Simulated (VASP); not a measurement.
# PaCoGe (P-6m2) in VASP: relaxation of shape and atoms at fixed volume with LDA

Aim: the relaxation of shape and atoms at fixed volume of PaCoGe with LDA.

Program: VASP 6.6.1. These are calculated values, not measurements. Logs are shortened: lines on timing, memory, paths and dates and some standing lists are left out, and cuts for length are marked.

### 1 The cell of the first run

Symmetry: P-6m2, No. 187, hexagonal system. The conventional cell has a = 4.101 Å, b = 4.101 Å, c = 3.383 Å, α = 90.00°, β = 90.00°, γ = 120.00°. Pa (site symmetry -6m2) has 6 Co at 2.91 Å and 6 Ge at 2.91 Å and 2 Pa at 3.38 Å within 3.8 Å. Co (site symmetry -6m2) has 3 Ge at 2.37 Å and 6 Pa at 2.91 Å within 3.1 Å. Within 3.1 Å of Ge (site symmetry -6m2) lie 3 Co at 2.37 Å and 6 Pa at 2.91 Å.

### 2 Relaxation of shape and atoms at fixed volume, LDA, collinear spin (16.42 Å³/atom)

INCAR

```
ALGO = Normal
EDIFF = 1E-7
EDIFFG = -0.01
ENCUT = 600
GGA = CA
GGA_COMPAT = F
IBRION = 2
ISIF = 4
ISMEAR = 0
ISPIN = 2
LASPH = T
LCHARG = F
LMAXMIX = 6
LORBIT = 11
LREAL = F
LWAVE = F
MAGMOM = 0.05 0.05 0
NELM = 200
NELMIN = 4
NSW = 60
PREC = Accurate
SIGMA = 0.05
```

KPOINTS

```
k-points
0
Gamma
  10 10 10
```

POSCAR

```
PaCoGe
1.0
    4.1008880431      0.0000000001      0.0000000000
   -2.0504440216      3.5514732233      0.0000000000
    0.0000000000      0.0000000000      3.3830401495
Pa Co Ge
1 1 1
Direct
    0.0000000000      0.0000000000      0.0000000000
    0.6666666667      0.3333333333      0.5000000000
    0.3333333333      0.6666666667      0.5000000000
```

Potentials or basis: VASP PAW LDA potentials, release 64 (Pa, Co, Ge_d).

The run is started by

```sh
$ cat potpaw_LDA.64/Pa/POTCAR potpaw_LDA.64/Co/POTCAR potpaw_LDA.64/Ge_d/POTCAR > POTCAR
$ mpirun -np 1 vasp_std > vasp.out
```

OUTCAR:

```text
EDIFF = 1E-7
   EDIFFG = -0.01
   ENCUT = 600
   GGA = CA
   IBRION = 2
   ISIF = 4
   ISMEAR = 0
   ISPIN = 2
   LASPH = T
   LORBIT = 11
   LREAL = F
   NELM = 200
   NELMIN = 4
   NSW = 60
   PREC = Accurate

 ion  position               nearest neighbor table
   1  0.000  0.000  0.000-   2 2.91   3 2.91   2 2.91   3 2.91   3 2.91   3 2.91   2 2.91   2 2.91
                             2 2.91   2 2.91   3 2.91   3 2.91
   2  0.667  0.333  0.500-   3 2.37   3 2.37   3 2.37   1 2.91   1 2.91   1 2.91   1 2.91   1 2.91
                             1 2.91
   3  0.333  0.667  0.500-   2 2.37   2 2.37   2 2.37   1 2.91   1 2.91   1 2.91   1 2.91   1 2.91
                             1 2.91

  LATTYP: Found a hexagonal cell.
 ALAT       =     4.1008880431
 C/A-ratio  =     0.8249530623

  Lattice vectors:

 A1 = (   4.1008880431,   0.0000000001,   0.0000000000)
 A2 = (  -2.0504440216,   3.5514732233,   0.0000000000)
 A3 = (   0.0000000000,   0.0000000000,   3.3830401495)

Analysis of symmetry for initial positions (statically):
=====================================================================
 Subroutine PRICEL returns:
 Original cell was already a primitive cell.

 Routine SETGRP: Setting up the symmetry group for a
 hexagonal supercell.

 Subroutine GETGRP returns: Found 12 space group operations
 (whereof 12 operations were pure point group operations)
 out of a pool of 24 trial point group operations.

The static configuration has the point symmetry D_3h.

Analysis of symmetry for dynamics (positions and initial velocities):
=====================================================================
 Subroutine PRICEL returns:
 Original cell was already a primitive cell.

 Routine SETGRP: Setting up the symmetry group for a
 hexagonal supercell.

 Subroutine GETGRP returns: Found 12 space group operations
 (whereof 12 operations were pure point group operations)
 out of a pool of 24 trial point group operations.

The dynamic configuration has the point symmetry D_3h.

Analysis of structural, dynamic, and magnetic symmetry:
=====================================================================
 Subroutine PRICEL returns:
 Original cell was already a primitive cell.

 Routine SETGRP: Setting up the symmetry group for a
 hexagonal supercell.

 Subroutine GETGRP returns: Found 12 space group operations
 (whereof 12 operations were pure point group operations)
 out of a pool of 24 trial point group operations.

The overall configuration has the point symmetry D_3h.

 Subroutine INISYM returns: Found 12 space group operations
 (whereof 12 operations are pure point group operations),
 and found     1 'primitive' translations

----------------------------------------------------------------------------------------

                                     Primitive cell

  volume of cell :      49.2713

  direct lattice vectors                    reciprocal lattice vectors
     4.100888043  0.000000000  0.000000000     0.243849622  0.140786645  0.000000000
    -2.050444022  3.551473223  0.000000000    -0.000000000  0.281573290  0.000000000
     0.000000000  0.000000000  3.383040150     0.000000000  0.000000000  0.295592117

  length of vectors
     4.100888043  4.100888043  3.383040150     0.281573290  0.281573290  0.295592117

  position of ions in fractional coordinates (direct lattice)
     0.000000000  0.000000000  0.000000000
     0.666666667  0.333333333  0.500000000
     0.333333333  0.666666667  0.500000000

  ion indices of the primitive-cell ions
   primitive index   ion index
                 1           1
                 2           2
                 3           3

----------------------------------------------------------------------------------------

 KPOINTS: k-points

Automatic generation of k-mesh.
 Grid dimensions read from file:
 generate k-points for:   10   10   10

 Generating k-lattice:

  Cartesian coordinates                     Fractional coordinates (reciprocal lattice)
     0.024384962  0.014078665  0.000000000     0.100000000  0.000000000  0.000000000
    -0.000000000  0.028157329  0.000000000    -0.000000000  0.100000000  0.000000000
     0.000000000  0.000000000  0.029559212     0.000000000  0.000000000  0.100000000

  Length of vectors
     0.028157329  0.028157329  0.029559212

  Shift w.r.t. Gamma in fractional coordinates (k-lattice)
     0.000000000  0.000000000  0.000000000

 Subroutine IBZKPT returns following result:
 ===========================================

 Found     84 irreducible k-points:

 Following reciprocal coordinates:
            Coordinates               Weight
  0.000000  0.000000  0.000000      1.000000
  0.100000  0.000000  0.000000      6.000000
  0.200000  0.000000  0.000000      6.000000
  0.300000  0.000000  0.000000      6.000000
  0.400000  0.000000  0.000000      6.000000
  0.500000  0.000000  0.000000      3.000000
[... 16 lines left out ...]
  0.300000  0.100000  0.100000     24.000000
  0.400000  0.100000  0.100000     24.000000
 [... further k-points ...]
   k-points           NKPTS =     84   k-points in BZ     NKDIM =     84   number of bands    NBANDS=     22
   number of dos      NEDOS =    301   number of ions     NIONS =      3
   total plane-waves  NPLWV =  36288
   dimension x,y,z NGX =    36 NGY =   36 NGZ =   28
   dimension x,y,z NGXF=    72 NGYF=   72 NGZF=   56
   ions per type =               1   1   1
   NGX,Y,Z   is equivalent  to a cutoff of  14.59, 14.59, 13.76 a.u.
   NGXF,Y,Z  is equivalent  to a cutoff of  29.19, 29.19, 27.52 a.u.
 SYSTEM =  unknown system
   PREC   = accura    normal or accurate (medium, high low for compatibility)
   ISTART =      0    job   : 0-new  1-cont  2-samecut
   ICHARG =      2    charge: 1-file 2-atom 10-const
   ISPIN  =      2    spin polarized calculation?
   LNONCOLLINEAR =      F non collinear calculations
   LSORBIT =      F    spin-orbit coupling
   LASPH  =      T    aspherical Exc in radial PAW
   ENCUT  =  600.0 eV  44.10 Ry    6.64 a.u.   8.19  8.19  6.76*2*pi/ulx,y,z
   NELM   =    200;   NELMIN=  4; NELMDL= -5     # of ELM steps
   EDIFF  = 0.1E-06   stopping-criterion for ELM
   LREAL  =      F    real-space projection
   EDIFFG = -.1E-01   stopping-criterion for IOM
   NSW    =     60    number of steps for IOM
   IBRION =      2    ionic relax: 0-MD 1-quasi-New 2-CG
   NFREE  =      1    steps in history (QN), initial steepest desc. (CG)
   ISIF   =      4    stress and relaxation
   ISYM   =      2    0-nonsym 1-usesym 2-fastsym
   POTIM  = 0.5000    time-step for ionic-motion
   TEBEG  =    0.0;   TEEND  =   0.0 temperature during run
   PSTRESS=    0.0 pullay stress
   NELECT =      36.0000    total number of electrons
   NUPDOWN=      -1.0000    fix difference up-down
   EMIN   =  10.00;   EMAX   =-10.00  energy-range for DOS
   EFERMI =   0.00;   METHOD = LEGACY
   ISMEAR =     0;   SIGMA  =   0.05  broadening in eV -4-tet -1-fermi 0-gaus
   EFERMI_NEDOS =   21; number of points for ismear=-14 and -15
   IALGO  =     38    algorithm
   IMIX   =      4    mixing-type and parameters
     AMIX     =   0.40;   BMIX     =  1.00
     AMIX_MAG =   1.60;   BMIX_MAG =  1.00
  volume/ion in A,a.u.               =      16.42       110.83
  Fermi-wavevector in a.u.,A,eV,Ry     =   1.474499  2.786399 29.581067  2.174147
  Thomas-Fermi vector in A             =   2.589263
   LORBIT       =     11    0 simple, 1 ext, 2 COOP (PROOUT), +10 PAW based schemes
   GGA     = CA    functional components
   LHFCALC =     F    Hartree Fock is set to
   AEXX    =    0.0000 exact exchange contribution
   IVDW    =     0    specifies the selected vdW correction
   LEPSILON=     F    determine dielectric tensor
   LRPA    =     F    only Hartree local field effects (RPA)
 conjugate gradient relaxation of ions
 spin polarized calculation
 Gauss-broadening in eV      SIGMA  =   0.05
  energy-cutoff  :      600.00
  volume of cell :       49.27
 maximum number of plane-waves:      1675
 NGX is ok and might be reduce to    36
   NGX = 17   NGY = 17   NGZ = 13

--------------------------------------- Ionic step        1  -------------------------------------------

 number of electron      36.0000011 magnetization      -0.0000059

 number of electron      36.0000011 magnetization       0.0000015

 Free energy of the ion-electron system (eV)
  ---------------------------------------------------
  ext. energy  EPLUGINS =         0.00000000
  ---------------------------------------------------
  free energy    TOTEN  =       -25.72767223 eV

  energy without entropy =      -25.72378370  energy(sigma->0) =      -25.72572797

------------------------ aborting loop because EDIFF is reached ----------------------------------------

  FORCE on cell =-STRESS in cart. coord.  units (eV):
  Direction    XX          YY          ZZ          XY          YZ          ZX
  --------------------------------------------------------------------------------------
  -------------------------------------------------------------------------------------
  Total        1.3996025      1.3996025      0.9726423      0.0000000      0.0000000     -0.0000000
  in kB       45.5115545     45.5115545     31.6278816      0.0000000      0.0000000     -0.0000000
  external PRESSURE =      40.8836635 kB  Pullay stress =       0.0000000 kB
[... 63 lines left out ...]
--------------------------------------- Ionic step        3  -------------------------------------------

 number of electron      36.0000000 magnetization       0.0000072

 number of electron      36.0000000 magnetization      -0.0000055

 Free energy of the ion-electron system (eV)
  ---------------------------------------------------
  ext. energy  EPLUGINS =         0.00000000
  ---------------------------------------------------
  free energy    TOTEN  =       -25.72971700 eV

  energy without entropy =      -25.72584168  energy(sigma->0) =      -25.72777934

 E-fermi :  11.2553     XC(G=0): -12.8827

 val. band max:       11.2520097574   @ k =   0.4000   0.1000   0.1000
 cond. band min:      11.2686151640   @ k =   0.4000   0.1000   0.5000
 fundamental gap:      0.0166054066
 Fermi energy:        11.2553187583

 spin component 1

 k-point     1 :       0.0000    0.0000    0.0000
  band No.  band energies     occupation
      1     -30.3655      1.00000
      2     -12.8096      1.00000
      3     -12.7880      1.00000
      4     -12.7880      1.00000
      5     -12.7801      1.00000
      6     -12.7801      1.00000
[... 589 lines left out ...]
     21      12.2595      0.00000
     22      12.4950      0.00000

 [... further k-points ...]

 spin component 2

 k-point     1 :       0.0000    0.0000    0.0000
  band No.  band energies     occupation
      1     -30.3655      1.00000
      2     -12.8096      1.00000
      3     -12.7880      1.00000
      4     -12.7880      1.00000
      5     -12.7801      1.00000
      6     -12.7801      1.00000
[... 621 lines left out ...]
  FREE ENERGIE OF THE ION-ELECTRON SYSTEM (eV)
  ---------------------------------------------------
  free  energy   TOTEN  =       -25.7297169967 eV

  energy  without entropy=      -25.7258416760  energy(sigma->0) =      -25.72777934

 reached required accuracy - stopping structural energy minimisation

 total charge

# of ion       s       p       d       f       tot
--------------------------------------------------
    1        2.186   5.933   1.437   1.356  10.912
    2        0.516   0.495   7.462   0.000   8.473
    3        1.157   1.438  10.082   0.000  12.677
--------------------------------------------------
tot          3.860   7.866  18.981   1.356  32.062

 magnetization (x)

# of ion       s       p       d       f       tot
--------------------------------------------------
    1       -0.000   0.000   0.000   0.000   0.000
    2       -0.000   0.000   0.000   0.000   0.000
    3       -0.000   0.000   0.000   0.000   0.000
--------------------------------------------------
tot         -0.000   0.000   0.000   0.000   0.000
```

Run time: 25 min. Hardware: 1 thread of Intel Xeon 8259CL, shared host; peak memory 0.37 GiB.

Results:

* Free energy: -25.7297 eV
* Energy gained by relaxing: 0.7 meV/atom
* Ionic steps: 3
* Pressure after relaxing: 3.6 GPa
* Band gap on the k mesh: zero (filled and empty bands overlap)
* Net moment: 0.00 μB per cell
* Valence electrons inside the program's atomic spheres: Pa 10.91; Co 8.47; Ge 12.68

Step by step:
```
step  energy change (eV)  largest force (eV/Å)  pressure (GPa)  volume (Å³)
   1              0.0000                0.0000            4.09        49.27
   2             -0.0015                0.0000            3.84        49.27
   3             -0.0020                0.0000            3.56        49.27
```

Final structure:
```yaml
crystal:
  lattice:
    - [4.12067, 0.00000, 0.00000]
    - [-2.06034, 3.56861, 0.00000]
    - [0.00000, 0.00000, 3.35063]
  atoms:
    - { symbol: Pa, position: [0.00000, 0.00000, 0.00000] }
    - { symbol: Co, position: [0.66667, 0.33333, 0.50000] }
    - { symbol: Ge, position: [0.33333, 0.66667, 0.50000] }
```

Levels at points of the mesh, in eV from the Fermi level:
Spin up:
```csv
k point,band 16,band 17,band 18,band 19,band 20,band 21
"(0.00, 0.00, 0.00)",-1.13,-0.79,-0.79,0.49,1.01,1.01
"(0.50, 0.00, 0.00)",-1.65,-0.70,0.13,0.68,0.97,1.00
"(0.00, 0.00, 0.50)",-0.82,-0.40,-0.40,0.13,1.09,1.57
"(0.50, 0.00, 0.50)",-1.10,-0.87,-0.59,0.15,0.85,1.12
```
Spin down:
```tsv
k point	band 16	band 17	band 18	band 19	band 20	band 21
(0.00, 0.00, 0.00)	-1.13	-0.79	-0.79	0.49	1.01	1.01
(0.50, 0.00, 0.00)	-1.65	-0.70	0.13	0.68	0.97	1.00
(0.00, 0.00, 0.50)	-0.82	-0.40	-0.40	0.13	1.09	1.57
(0.50, 0.00, 0.50)	-1.10	-0.87	-0.59	0.15	0.85	1.12
```

Caveat: spin-orbit coupling is left out, which moves the levels of the heavy elements.
